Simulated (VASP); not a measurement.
# TiN (Fm-3m) in VASP: single point with PBE

Aim: the single point of TiN with PBE.

All numbers are computed with VASP 6.6.1; they aren't measurements. Logs are shortened: lines on timing, memory, paths and dates and some standing lists are left out, and cuts for length are marked.

## 1. The cell of the first run

The structure is cubic, space group Fm-3m (No. 225). Conventional cell: a = 4.247 Å, b = 4.247 Å, c = 4.247 Å, α = 90.00°, β = 90.00°, γ = 90.00°. Ti (site symmetry m-3m) has 6 N at 2.12 Å within 2.8 Å. N (site symmetry m-3m) has 6 Ti at 2.12 Å within 2.8 Å.

## 2. Single point, PBE

Contents of INCAR:

```
ALGO = Normal
EDIFF = 1E-6
ENCUT = 600
GGA = PE
GGA_COMPAT = F
ISIF = 2
ISMEAR = 0
LASPH = T
LCHARG = F
LREAL = F
LWAVE = F
NBANDS = 16
NELM = 120
PREC = Accurate
SIGMA = 0.1
```

Contents of KPOINTS:

```
k-points
0
Gamma
  18 18 18
```

Contents of POSCAR:

```
TiN
1.0
    0.0000000000      2.1233522639      2.1233522639
    2.1233522639      0.0000000000      2.1233522639
    2.1233522639      2.1233522639      0.0000000000
Ti N
1 1
Direct
    0.0000000000      0.0000000000      0.0000000000
    0.5000000000      0.5000000000      0.5000000000
```

Potentials or basis: VASP PAW PBE potentials, release 64 (Ti_sv, N).

Started as:

```sh
cat potpaw_PBE.64/Ti_sv/POTCAR potpaw_PBE.64/N/POTCAR > POTCAR
mpirun -np 1 vasp_std > vasp.out
```

OUTCAR:

```text
EDIFF = 1E-6
   ENCUT = 600
   GGA = PE
   ISIF = 2
   ISMEAR = 0
   LASPH = T
   LREAL = F
   NELM = 120
   PREC = Accurate

 ion  position               nearest neighbor table
   1  0.000  0.000  0.000-   2 2.12   2 2.12   2 2.12   2 2.12   2 2.12   2 2.12
   2  0.500  0.500  0.500-   1 2.12   1 2.12   1 2.12   1 2.12   1 2.12   1 2.12

  LATTYP: Found a face centered cubic cell.
 ALAT       =     4.2467045278

  Lattice vectors:

 A1 = (   0.0000000000,   2.1233522639,   2.1233522639)
 A2 = (   2.1233522639,   0.0000000000,   2.1233522639)
 A3 = (   2.1233522639,   2.1233522639,   0.0000000000)

Analysis of symmetry for initial positions (statically):
=====================================================================
 Subroutine PRICEL returns:
 Original cell was already a primitive cell.

 Routine SETGRP: Setting up the symmetry group for a
 face centered cubic supercell.

 Subroutine GETGRP returns: Found 48 space group operations
 (whereof 48 operations were pure point group operations)
 out of a pool of 48 trial point group operations.

The static configuration has the point symmetry O_h .

Analysis of symmetry for dynamics (positions and initial velocities):
=====================================================================
 Subroutine PRICEL returns:
 Original cell was already a primitive cell.

 Routine SETGRP: Setting up the symmetry group for a
 face centered cubic supercell.

 Subroutine GETGRP returns: Found 48 space group operations
 (whereof 48 operations were pure point group operations)
 out of a pool of 48 trial point group operations.

The dynamic configuration has the point symmetry O_h .

 Subroutine INISYM returns: Found 48 space group operations
 (whereof 48 operations are pure point group operations),
 and found     1 'primitive' translations

----------------------------------------------------------------------------------------

                                     Primitive cell

  volume of cell :      19.1468

  direct lattice vectors                    reciprocal lattice vectors
     0.000000000  2.123352264  2.123352264    -0.235476708  0.235476708  0.235476708
     2.123352264  0.000000000  2.123352264     0.235476708 -0.235476708  0.235476708
     2.123352264  2.123352264  0.000000000     0.235476708  0.235476708 -0.235476708

  length of vectors
     3.002873569  3.002873569  3.002873569     0.407857621  0.407857621  0.407857621

  position of ions in fractional coordinates (direct lattice)
     0.000000000  0.000000000  0.000000000
     0.500000000  0.500000000  0.500000000

  ion indices of the primitive-cell ions
   primitive index   ion index
                 1           1
                 2           2

----------------------------------------------------------------------------------------

 KPOINTS: k-points

Automatic generation of k-mesh.
 Grid dimensions read from file:
 generate k-points for:   18   18   18

 Generating k-lattice:

  Cartesian coordinates                     Fractional coordinates (reciprocal lattice)
    -0.013082039  0.013082039  0.013082039     0.055555556  0.000000000  0.000000000
     0.013082039 -0.013082039  0.013082039     0.000000000  0.055555556  0.000000000
     0.013082039  0.013082039 -0.013082039     0.000000000  0.000000000  0.055555556

  Length of vectors
     0.022658757  0.022658757  0.022658757

  Shift w.r.t. Gamma in fractional coordinates (k-lattice)
     0.000000000  0.000000000  0.000000000

 Subroutine IBZKPT returns following result:
 ===========================================

 Found    195 irreducible k-points:

 Following reciprocal coordinates:
            Coordinates               Weight
  0.000000  0.000000  0.000000      1.000000
  0.055556  0.000000  0.000000      8.000000
  0.111111  0.000000  0.000000      8.000000
  0.166667  0.000000  0.000000      8.000000
  0.222222  0.000000  0.000000      8.000000
  0.277778  0.000000  0.000000      8.000000
[... 16 lines left out ...]
 -0.277778  0.055556  0.000000     24.000000
 -0.222222  0.055556  0.000000     24.000000
 [... further k-points ...]
   k-points           NKPTS =    195   k-points in BZ     NKDIM =    195   number of bands    NBANDS=     16
   number of dos      NEDOS =    301   number of ions     NIONS =      2
   total plane-waves  NPLWV =  13824
   dimension x,y,z NGX =    24 NGY =   24 NGZ =   24
   dimension x,y,z NGXF=    48 NGYF=   48 NGZF=   48
   ions per type =               1   1
   NGX,Y,Z   is equivalent  to a cutoff of  13.29, 13.29, 13.29 a.u.
   NGXF,Y,Z  is equivalent  to a cutoff of  26.57, 26.57, 26.57 a.u.
 SYSTEM =  unknown system
   PREC   = accura    normal or accurate (medium, high low for compatibility)
   ISTART =      0    job   : 0-new  1-cont  2-samecut
   ICHARG =      2    charge: 1-file 2-atom 10-const
   ISPIN  =      1    spin polarized calculation?
   LNONCOLLINEAR =      F non collinear calculations
   LSORBIT =      F    spin-orbit coupling
   LASPH  =      T    aspherical Exc in radial PAW
   ENCUT  =  600.0 eV  44.10 Ry    6.64 a.u.   6.00  6.00  6.00*2*pi/ulx,y,z
   NELM   =    120;   NELMIN=  2; NELMDL= -5     # of ELM steps
   EDIFF  = 0.1E-05   stopping-criterion for ELM
   LREAL  =      F    real-space projection
   EDIFFG = 0.1E-04   stopping-criterion for IOM
   NSW    =      0    number of steps for IOM
   IBRION =     -1    ionic relax: 0-MD 1-quasi-New 2-CG
   NFREE  =      0    steps in history (QN), initial steepest desc. (CG)
   ISIF   =      2    stress and relaxation
   ISYM   =      2    0-nonsym 1-usesym 2-fastsym
   POTIM  = 0.5000    time-step for ionic-motion
   TEBEG  =    0.0;   TEEND  =   0.0 temperature during run
   PSTRESS=    0.0 pullay stress
   NELECT =      17.0000    total number of electrons
   NUPDOWN=      -1.0000    fix difference up-down
   EMIN   =  10.00;   EMAX   =-10.00  energy-range for DOS
   EFERMI =   0.00;   METHOD = LEGACY
   ISMEAR =     0;   SIGMA  =   0.10  broadening in eV -4-tet -1-fermi 0-gaus
   EFERMI_NEDOS =   21; number of points for ismear=-14 and -15
   IALGO  =     38    algorithm
   IMIX   =      4    mixing-type and parameters
     AMIX     =   0.40;   BMIX     =  1.00
     AMIX_MAG =   1.60;   BMIX_MAG =  1.00
  volume/ion in A,a.u.               =       9.57        64.60
  Fermi-wavevector in a.u.,A,eV,Ry     =   1.573472  2.973431 33.685507  2.475815
  Thomas-Fermi vector in A             =   2.674752
   LORBIT       =      0    0 simple, 1 ext, 2 COOP (PROOUT), +10 PAW based schemes
   GGA     = PE    functional components
   LHFCALC =     F    Hartree Fock is set to
   AEXX    =    0.0000 exact exchange contribution
   IVDW    =     0    specifies the selected vdW correction
   LEPSILON=     F    determine dielectric tensor
   LRPA    =     F    only Hartree local field effects (RPA)
 non-spin polarized calculation
 Gauss-broadening in eV      SIGMA  =   0.10
  energy-cutoff  :      600.00
  volume of cell :       19.15
 maximum number of plane-waves:       650
   NGX = 11   NGY = 11   NGZ = 11

 number of electron      17.0000002 magnetization

 Free energy of the ion-electron system (eV)
  ---------------------------------------------------
  ext. energy  EPLUGINS =         0.00000000
  ---------------------------------------------------
  free energy    TOTEN  =       -19.63989885 eV

  energy without entropy =      -19.63562235  energy(sigma->0) =      -19.63776060

 E-fermi :  11.4023     XC(G=0): -13.0005

 val. band max:       11.3716081601   @ k =  -0.1667   0.1111   0.0000
 cond. band min:      11.4069219672   @ k =   0.1111   0.0556   0.0000
 fundamental gap:      0.0353138071
 Fermi energy:        11.4023448633

 k-point     1 :       0.0000    0.0000    0.0000
  band No.  band energies     occupation
      1     -46.4746      2.00000
      2     -22.4572      2.00000
      3     -22.4572      2.00000
      4     -22.4572      2.00000
      5      -5.6798      2.00000
      6       9.3613      2.00000
[... 8 lines left out ...]
     15      24.5642      0.00000
     16      31.0957      0.00000

 k-point     2 :       0.0556    0.0000    0.0000
  band No.  band energies     occupation
      1     -46.4718      2.00000
      2     -22.4774      2.00000
      3     -22.4589      2.00000
      4     -22.4589      2.00000
      5      -5.6198      2.00000
      6       8.9982      2.00000
[... 8 lines left out ...]
     15      24.6109      0.00000
     16      31.0119      0.00000

 k-point     3 :       0.1111    0.0000    0.0000
  band No.  band energies     occupation
      1     -46.4636      2.00000
      2     -22.5349      2.00000
      3     -22.4638      2.00000
      4     -22.4638      2.00000
      5      -5.4446      2.00000
      6       8.2177      2.00000
[... 8 lines left out ...]
     15      24.6791      0.00000
     16      30.7388      0.00000

 k-point     4 :       0.1667    0.0000    0.0000
  band No.  band energies     occupation
      1     -46.4510      2.00000
      2     -22.6220      2.00000
      3     -22.4711      2.00000
      4     -22.4711      2.00000
      5      -5.1676      2.00000
      6       7.2921      2.00000
[... 8 lines left out ...]
     15      24.6160      0.00000
     16      30.1911      0.00000
[... 324 lines left out ...]
 k-point    22 :      -0.3333    0.0556    0.0000
  band No.  band energies     occupation
      1     -46.3973      2.00000
      2     -22.9643      2.00000
      3     -22.5222      2.00000
      4     -22.4958      2.00000
      5      -3.8478      2.00000
      6       4.3761      2.00000
[... 8 lines left out ...]
     15      24.3433      0.00000
     16      26.8314      0.00000

 k-point    23 :      -0.2778    0.0556    0.0000
  band No.  band energies     occupation
      1     -46.4119      2.00000
      2     -22.8707      2.00000
      3     -22.5147      2.00000
      4     -22.4854      2.00000
      5      -4.2443      2.00000
      6       5.1083      2.00000
[... 8 lines left out ...]
     15      24.1835      0.00000
     16      27.5969      0.00000

 k-point    24 :      -0.2222    0.0556    0.0000
  band No.  band energies     occupation
      1     -46.4281      2.00000
      2     -22.7652      2.00000
      3     -22.5047      2.00000
      4     -22.4754      2.00000
      5      -4.6481      2.00000
      6       5.9460      2.00000
[... 8 lines left out ...]
     15      24.3129      0.00000
     16      28.4201      0.00000

 [... further k-points ...]

------------------------ aborting loop because EDIFF is reached ----------------------------------------

  FORCE on cell =-STRESS in cart. coord.  units (eV):
  Direction    XX          YY          ZZ          XY          YZ          ZX
  --------------------------------------------------------------------------------------
  -------------------------------------------------------------------------------------
  Total        0.0433817      0.0433817      0.0433817      0.0000000     -0.0000000      0.0000000
  in kB        3.6301180      3.6301180      3.6301180      0.0000000     -0.0000000      0.0000000
  external PRESSURE =       3.6301180 kB  Pullay stress =       0.0000000 kB

 VOLUME and BASIS-vectors are now :
 -----------------------------------------------------------------------------
  energy-cutoff  :      600.00
  volume of cell :       19.15
      direct lattice vectors                 reciprocal lattice vectors
     0.000000000  2.123352264  2.123352264    -0.235476708  0.235476708  0.235476708
     2.123352264  0.000000000  2.123352264     0.235476708 -0.235476708  0.235476708
     2.123352264  2.123352264  0.000000000     0.235476708  0.235476708 -0.235476708

 POSITION                                       TOTAL-FORCE (eV/Angst)
 -----------------------------------------------------------------------------------
      0.00000      0.00000      0.00000         0.000000      0.000000      0.000000
      2.12335      2.12335      2.12335        -0.000000     -0.000000     -0.000000
 -----------------------------------------------------------------------------------
    total drift:                                0.000000     -0.000000     -0.000000

  FREE ENERGIE OF THE ION-ELECTRON SYSTEM (eV)
  ---------------------------------------------------
  free  energy   TOTEN  =       -19.6398988454 eV

  energy  without entropy=      -19.6356223527  energy(sigma->0) =      -19.63776060
```

Run time: 54 s. Hardware: 1 thread of Intel Xeon 8481C, shared host; peak memory 0.19 GiB.

Results:

- Free energy: -19.6399 eV
- Pressure: 0.4 GPa
- Band gap on the k mesh: zero (an odd number of electrons rules out a gap without spin polarisation)

Caveat: an odd number of electrons without spin polarisation forces a metal; a magnetic or distorted state may lie lower.

The gap in the log of VASP goes by the Fermi energy; the results here count the filled bands.